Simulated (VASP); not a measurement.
# CoO (Pm-3m) in VASP: single point with LDA+U

Aim: the single point of CoO with LDA+U.

All numbers are computed with VASP 6.6.1; they aren't measurements. Logs are shortened: lines on timing, memory, paths and dates and some standing lists are left out, and cuts for length are marked.

## (1) The cell of the first run

It takes space group Pm-3m (No. 221, cubic). Conventional cell: a = 2.571 Å, b = 2.571 Å, c = 2.571 Å, α = 90.00°, β = 90.00°, γ = 90.00°. Co (site symmetry m-3m) has 8 O at 2.23 Å and 6 Co at 2.57 Å within 2.9 Å. O (site symmetry m-3m) has 8 Co at 2.23 Å and 6 O at 2.57 Å within 2.9 Å.

## (2) Single point, LDA+U

INCAR

```
PREC = Accurate
ENCUT = 600
EDIFF = 1E-6
ISMEAR = 0
SIGMA = 0.05
LREAL = F
LASPH = T
NELM = 200
ALGO = Normal
ISIF = 2
LWAVE = F
LCHARG = F
LMAXMIX = 4
LDAU = T
LDAUTYPE = 2
LDAUL = 2 -1
LDAUU = 1 0
LDAUJ = 0 0
LDAUPRINT = 1
NBANDS = 23
GGA_COMPAT = F
```

KPOINTS

```
regular mesh
0
Gamma
  7 7 7
```

POSCAR

```
CoO
1.0
    2.5705263100      0.0000000000      2.5705263100
    0.0000000000      2.5705263100      2.5705263100
    0.0000000000      0.0000000000      5.1410526200
Co O
2 2
Direct
    0.0000000000      0.0000000000      0.0000000000
    0.0000000000      0.0000000000      0.5000000000
    0.5000000000      0.5000000000      0.7500000000
    0.5000000000      0.5000000000      0.2500000000
```

Potentials or basis: VASP PAW LDA potentials, release 64 (Co, O).

Command:

```
> cat potpaw_LDA.64/Co/POTCAR potpaw_LDA.64/O/POTCAR > POTCAR
> mpirun -np 1 vasp_std > vasp.out
```

OUTCAR:

```text
PREC = Accurate
   ENCUT = 600
   EDIFF = 1E-6
   ISMEAR = 0
   LREAL = F
   LASPH = T
   NELM = 200
   ISIF = 2

 ion  position               nearest neighbor table
   1  0.000  0.000  0.000-   3 2.23   4 2.23   3 2.23   4 2.23   3 2.23   4 2.23   3 2.23   4 2.23
                             2 2.57   2 2.57   2 2.57   2 2.57   2 2.57   2 2.57
   2  0.000  0.000  0.500-   4 2.23   3 2.23   3 2.23   4 2.23   3 2.23   4 2.23   4 2.23   3 2.23
                             1 2.57   1 2.57   1 2.57   1 2.57   1 2.57   1 2.57
   3  0.500  0.500  0.750-   2 2.23   1 2.23   1 2.23   2 2.23   1 2.23   2 2.23   2 2.23   1 2.23

   4  0.500  0.500  0.250-   1 2.23   2 2.23   1 2.23   2 2.23   1 2.23   2 2.23   1 2.23   2 2.23

  LATTYP: Found a face centered cubic cell.
 ALAT       =     5.1410526200

  Lattice vectors:

 A1 = (   2.5705263100,  -2.5705263100,   0.0000000000)
 A2 = (   2.5705263100,   0.0000000000,   2.5705263100)
 A3 = (   0.0000000000,  -2.5705263100,   2.5705263100)

Analysis of symmetry for initial positions (statically):
=====================================================================
 Subroutine PRICEL returns following result:

  LATTYP: Found a simple cubic cell.
 ALAT       =     2.5705263100

  Lattice vectors:

 A1 = (   0.0000000000,  -2.5705263100,   0.0000000000)
 A2 = (   2.5705263100,   0.0000000000,   0.0000000000)
 A3 = (   0.0000000000,   0.0000000000,   2.5705263100)

   2 primitive cells build up your supercell.

 Routine SETGRP: Setting up the symmetry group for a
 face centered cubic supercell.

 Subroutine GETGRP returns: Found 48 space group operations
 (whereof 48 operations were pure point group operations)
 out of a pool of 48 trial point group operations.

The static configuration has the point symmetry O_h .

Analysis of symmetry for dynamics (positions and initial velocities):
=====================================================================
 Subroutine PRICEL returns following result:

  LATTYP: Found a simple cubic cell.
 ALAT       =     2.5705263100

  Lattice vectors:

 A1 = (   0.0000000000,  -2.5705263100,   0.0000000000)
 A2 = (   2.5705263100,   0.0000000000,   0.0000000000)
 A3 = (   0.0000000000,   0.0000000000,   2.5705263100)

   2 primitive cells build up your supercell.

 Routine SETGRP: Setting up the symmetry group for a
 face centered cubic supercell.

 Subroutine GETGRP returns: Found 48 space group operations
 (whereof 48 operations were pure point group operations)
 out of a pool of 48 trial point group operations.

The dynamic configuration has the point symmetry O_h .

 Subroutine INISYM returns: Found 48 space group operations
 (whereof 48 operations are pure point group operations),
 and found     2 'primitive' translations

----------------------------------------------------------------------------------------

                                     Primitive cell

  volume of cell :      16.9850

[... 107 lines left out ...]
   LORBIT       =      0    0 simple, 1 ext, 2 COOP (PROOUT), +10 PAW based schemes
 LDA+U is selected, type is set to LDAUTYPE =  2
   angular momentum for each species LDAUL =     2   -1
   U (eV)           for each species LDAUU =   1.0  0.0
   J (eV)           for each species LDAUJ =   0.0  0.0
   GGA     = CA    functional components
   LHFCALC =     F    Hartree Fock is set to
   AEXX    =    0.0000 exact exchange contribution
   IVDW    =     0    specifies the selected vdW correction
   LEPSILON=     F    determine dielectric tensor
   LRPA    =     F    only Hartree local field effects (RPA)
 non-spin polarized calculation
 Gauss-broadening in eV      SIGMA  =   0.05
  energy-cutoff  :      600.00
  volume of cell :       33.97
 maximum number of plane-waves:      1154
 NGX is ok and might be reduce to    30

atom =   1  type =  1  l = 2

 onsite density matrix

spin component  1

  0.7011 -0.0000  0.0000 -0.0000  0.0000
 -0.0000  0.7011  0.0000  0.0000  0.0000
  0.0000  0.0000  0.7965 -0.0000  0.0000
 -0.0000  0.0000 -0.0000  0.7011 -0.0000
  0.0000  0.0000  0.0000 -0.0000  0.7965

spin component  2

  0.7011 -0.0000  0.0000 -0.0000  0.0000
 -0.0000  0.7011  0.0000  0.0000  0.0000
  0.0000  0.0000  0.7965 -0.0000  0.0000
 -0.0000  0.0000 -0.0000  0.7011 -0.0000
  0.0000  0.0000  0.0000 -0.0000  0.7965

 occupancies and eigenvectors

  o =  0.7011  v =  0.0000 -0.1757 -0.0000 -0.9844  0.0000  0.0000  0.0000  0.0000  0.0000  0.0000      0.0000  0.0000  0.0000  0.0000  0.0000  0.0000  0.0000  0.0000  0.0000  0.0000
  o =  0.7011  v =  0.0000  0.0000  0.0000  0.0000  0.0000  0.0000 -0.1757 -0.0000 -0.9844  0.0000      0.0000  0.0000  0.0000  0.0000  0.0000  0.0000  0.0000  0.0000  0.0000  0.0000
  o =  0.7011  v =  0.0000  0.9844 -0.0000 -0.1757  0.0000  0.0000  0.0000  0.0000  0.0000  0.0000      0.0000  0.0000  0.0000  0.0000  0.0000  0.0000  0.0000  0.0000  0.0000  0.0000
  o =  0.7011  v =  1.0000  0.0000  0.0000  0.0000  0.0000  0.0000  0.0000  0.0000  0.0000  0.0000      0.0000  0.0000  0.0000  0.0000  0.0000  0.0000  0.0000  0.0000  0.0000  0.0000
  o =  0.7011  v =  0.0000  0.0000  0.0000  0.0000  0.0000  1.0000  0.0000  0.0000  0.0000  0.0000      0.0000  0.0000  0.0000  0.0000  0.0000  0.0000  0.0000  0.0000  0.0000  0.0000
  o =  0.7011  v =  0.0000  0.0000  0.0000  0.0000  0.0000  0.0000  0.9844 -0.0000 -0.1757  0.0000      0.0000  0.0000  0.0000  0.0000  0.0000  0.0000  0.0000  0.0000  0.0000  0.0000
  o =  0.7965  v =  0.0000  0.0000  0.0000  0.0000  0.0000  0.0000  0.0000 -0.0057 -0.0000 -1.0000      0.0000  0.0000  0.0000  0.0000  0.0000  0.0000  0.0000  0.0000  0.0000  0.0000
  o =  0.7965  v =  0.0000  0.0000 -0.0057 -0.0000 -1.0000  0.0000  0.0000  0.0000  0.0000  0.0000      0.0000  0.0000  0.0000  0.0000  0.0000  0.0000  0.0000  0.0000  0.0000  0.0000
  o =  0.7965  v =  0.0000  0.0000  0.0000  0.0000  0.0000  0.0000  0.0000  1.0000 -0.0000 -0.0057      0.0000  0.0000  0.0000  0.0000  0.0000  0.0000  0.0000  0.0000  0.0000  0.0000
  o =  0.7965  v =  0.0000  0.0000  1.0000 -0.0000 -0.0057  0.0000  0.0000  0.0000  0.0000  0.0000      0.0000  0.0000  0.0000  0.0000  0.0000  0.0000  0.0000  0.0000  0.0000  0.0000

atom =   2  type =  1  l = 2

 onsite density matrix

spin component  1

  0.7011 -0.0000  0.0000  0.0000  0.0000
 -0.0000  0.7011 -0.0000 -0.0000  0.0000
  0.0000 -0.0000  0.7965 -0.0000 -0.0000
  0.0000 -0.0000 -0.0000  0.7011 -0.0000
  0.0000  0.0000 -0.0000 -0.0000  0.7965

spin component  2

  0.7011 -0.0000  0.0000  0.0000  0.0000
 -0.0000  0.7011 -0.0000 -0.0000  0.0000
  0.0000 -0.0000  0.7965 -0.0000 -0.0000
  0.0000 -0.0000 -0.0000  0.7011 -0.0000
  0.0000  0.0000 -0.0000 -0.0000  0.7965

 occupancies and eigenvectors

  o =  0.7011  v =  0.0000  0.6686 -0.0000 -0.7436 -0.0000  0.0000  0.0000  0.0000  0.0000  0.0000      0.0000  0.0000  0.0000  0.0000  0.0000  0.0000  0.0000  0.0000  0.0000  0.0000
  o =  0.7011  v =  0.0000  0.0000  0.0000  0.0000  0.0000  0.0000  0.6686 -0.0000 -0.7436 -0.0000      0.0000  0.0000  0.0000  0.0000  0.0000  0.0000  0.0000  0.0000  0.0000  0.0000
  o =  0.7011  v =  0.0000  0.7436 -0.0000  0.6686 -0.0000  0.0000  0.0000  0.0000  0.0000  0.0000      0.0000  0.0000  0.0000  0.0000  0.0000  0.0000  0.0000  0.0000  0.0000  0.0000
  o =  0.7011  v =  0.0000  0.0000  0.0000  0.0000  0.0000  0.0000  0.7436 -0.0000  0.6686 -0.0000      0.0000  0.0000  0.0000  0.0000  0.0000  0.0000  0.0000  0.0000  0.0000  0.0000
  o =  0.7011  v =  0.0000  0.0000  0.0000  0.0000  0.0000  1.0000  0.0000  0.0000  0.0000  0.0000      0.0000  0.0000  0.0000  0.0000  0.0000  0.0000  0.0000  0.0000  0.0000  0.0000
  o =  0.7011  v =  1.0000  0.0000  0.0000  0.0000  0.0000  0.0000  0.0000  0.0000  0.0000  0.0000      0.0000  0.0000  0.0000  0.0000  0.0000  0.0000  0.0000  0.0000  0.0000  0.0000
  o =  0.7965  v =  0.0000  0.0000  0.0000  0.0000  0.0000  0.0000 -0.0000 -0.9984 -0.0000 -0.0568      0.0000  0.0000  0.0000  0.0000  0.0000  0.0000  0.0000  0.0000  0.0000  0.0000
  o =  0.7965  v =  0.0000 -0.0000 -0.9984 -0.0000 -0.0568  0.0000  0.0000  0.0000  0.0000  0.0000      0.0000  0.0000  0.0000  0.0000  0.0000  0.0000  0.0000  0.0000  0.0000  0.0000
  o =  0.7965  v =  0.0000  0.0000 -0.0568 -0.0000  0.9984  0.0000  0.0000  0.0000  0.0000  0.0000      0.0000  0.0000  0.0000  0.0000  0.0000  0.0000  0.0000  0.0000  0.0000  0.0000
  o =  0.7965  v =  0.0000  0.0000  0.0000  0.0000  0.0000  0.0000  0.0000 -0.0568 -0.0000  0.9984      0.0000  0.0000  0.0000  0.0000  0.0000  0.0000  0.0000  0.0000  0.0000  0.0000

 number of electron      30.0000000 magnetization

 Free energy of the ion-electron system (eV)
  ---------------------------------------------------
  ext. energy  EPLUGINS =         0.00000000
  ---------------------------------------------------
  free energy    TOTEN  =       -25.89722861 eV

  energy without entropy =      -25.88649298  energy(sigma->0) =      -25.89186079

 E-fermi :   8.8576     XC(G=0): -13.7826

 val. band max:        8.8576390348   @ k =   0.1429   0.1429   0.0000
 cond. band min:       8.8869098650   @ k =   0.4286   0.2857   0.1429
 fundamental gap:      0.0292708303
 Fermi energy:         8.8576487012

 k-point     1 :       0.0000    0.0000    0.0000
  band No.  band energies     occupation
      1     -11.6824      2.00000
      2      -8.4703      2.00000
      3       1.6547      2.00000
      4       1.6547      2.00000
      5       1.6547      2.00000
      6       5.7449      2.00000
[... 509 lines left out ...]
     22      20.7682      0.00000
     23      22.6502      0.00000

------------------------ aborting loop because EDIFF is reached ----------------------------------------

  FORCE on cell =-STRESS in cart. coord.  units (eV):
  Direction    XX          YY          ZZ          XY          YZ          ZX
  --------------------------------------------------------------------------------------
  -------------------------------------------------------------------------------------
  Total       -5.4127374     -5.4127374     -5.4127374      0.0000000      0.0000000      0.0000000
  in kB     -255.2885773   -255.2885773   -255.2885773      0.0000000      0.0000000      0.0000000
  external PRESSURE =    -255.2885773 kB  Pullay stress =       0.0000000 kB

 VOLUME and BASIS-vectors are now :
 -----------------------------------------------------------------------------
  energy-cutoff  :      600.00
  volume of cell :       33.97
      direct lattice vectors                 reciprocal lattice vectors
     2.570526310  0.000000000  2.570526310     0.389025390  0.000000000  0.000000000
     0.000000000  2.570526310  2.570526310     0.000000000  0.389025390  0.000000000
     0.000000000  0.000000000  5.141052620    -0.194512695 -0.194512695  0.194512695

 POSITION                                       TOTAL-FORCE (eV/Angst)
 -----------------------------------------------------------------------------------
      0.00000      0.00000      0.00000        -0.000000     -0.000000     -0.000000
      0.00000      0.00000      2.57053        -0.000000      0.000000     -0.000000
      1.28526      1.28526      6.42632         0.000000     -0.000000      0.000000
      1.28526      1.28526      3.85579        -0.000000      0.000000      0.000000
 -----------------------------------------------------------------------------------
    total drift:                                0.000000      0.000000      0.000000

  FREE ENERGIE OF THE ION-ELECTRON SYSTEM (eV)
  ---------------------------------------------------
  free  energy   TOTEN  =       -25.8972286110 eV

  energy  without entropy=      -25.8864929780  energy(sigma->0) =      -25.89186079
```

It took 53 s on 1 thread of Intel Xeon (Emerald Rapids), shared host; peak memory 0.16 GiB.

What came out:

```
Free energy            : -25.8972 eV
Pressure               : -25.5 GPa
Band gap on the k mesh : zero (bands 15 and 16 overlap by 0.42 eV)
```

Levels at points of the mesh, in eV from the Fermi level:
```csv
k point,band 11,band 12,band 13,band 14,band 15,band 16,band 17,band 18,band 19,band 20
"(0.00, 0.00, 0.00)",-0.43,-0.43,-0.43,0.25,0.25,1.20,1.20,1.20,1.60,7.34
```

Eigenvalues of the final occupation matrices:
```tsv
site	spin	trace	eigenvalues
site 1 d	1	3.70	0.70 0.70 0.70 0.80 0.80
site 1 d	2	3.70	0.70 0.70 0.70 0.80 0.80
site 2 d	1	3.70	0.70 0.70 0.70 0.80 0.80
site 2 d	2	3.70	0.70 0.70 0.70 0.80 0.80
```

Caveat: the cell stands under tension; the run has no spin polarisation; U without spin polarisation on a metal has little footing.

The gap in the log of VASP goes by the Fermi energy; the results here count the filled bands.